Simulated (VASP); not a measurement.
Set up this calculation in VASP 6.6.1, as the native input.

```
Task                   : single point
Functional             : PBE
Potentials or basis    : VASP PAW PBE potentials, release 64 (Ta_pv, F)
Cutoff                 : 520 eV
k mesh                 : 6 × 6 × 4
Occupations            : gaussian, width 0.1 eV
Spin                   : collinear spin
Starting moments       : [1.0, 1.0, 0.0] μB
Dipole correction      : no
Further INCAR settings : ALGO = Normal; EDIFF = 1e-06; NBANDS = 26
```

The structure of Ta2F lies in POSCAR:

```
Ta2F
1.0
    2.7567820518      0.0000000000      0.0000000000
    0.0000000000      2.7567820518      0.0000000000
    0.0000000000      0.0000000000      6.9776855220
Ta F
2 1
Direct
    0.0000000000      0.0000000000      0.2996393516
    0.0000000000      0.0000000000      0.7003606484
    0.0000000000      0.0000000000      0.0000000000
```

The cell was generated, and may not be a known phase.

The input as run:

INCAR

```
ALGO     = Normal         # electronic algorithm
EDIFF    = 1E-6           # SCF threshold, eV
ENCUT    = 520            # plane-wave cutoff, eV
GGA      = PE             # functional
ISIF     = 2              # what is computed and relaxed
ISMEAR   = 0              # smearing method
ISPIN    = 2              # spin polarisation
LASPH    = True           # aspherical terms in the spheres
LCHARG   = False          # write CHGCAR
LMAXMIX  = 4              # l up to which the mixer works
LORBIT   = 11             # projections on sites
LREAL    = False          # projectors in reciprocal space
LWAVE    = False          # write WAVECAR
MAGMOM   = 1 1 0          # initial moments
NBANDS   = 26             # bands
NELM     = 150            # most SCF steps
PREC     = Accurate       # precision mode
SIGMA    = 0.1            # smearing width, eV
```

KPOINTS

```
k-points
0
Gamma
  6 6 4
```

Potentials or basis: VASP PAW PBE potentials, release 64 (Ta_pv, F).

Run with:

```console
$ cat potpaw_PBE.64/Ta_pv/POTCAR potpaw_PBE.64/F/POTCAR > POTCAR
$ mpirun -np 1 vasp_std > vasp.out
```

It gave:

```
Pressure                                              : 0.1 GPa
Largest force                                         : 0.043 eV/Å
Net moment                                            : 0.00 μB per cell
Valence electrons inside the program's atomic spheres : Ta 8.87; F 6.09
```

Caveat: the k points lie up to 0.38 Å⁻¹ apart.

Wall time 42 s on 1 thread of Intel(R) Xeon(R) 6975P-C (Granite Rapids) (shared host), peak memory 0.23 GiB.
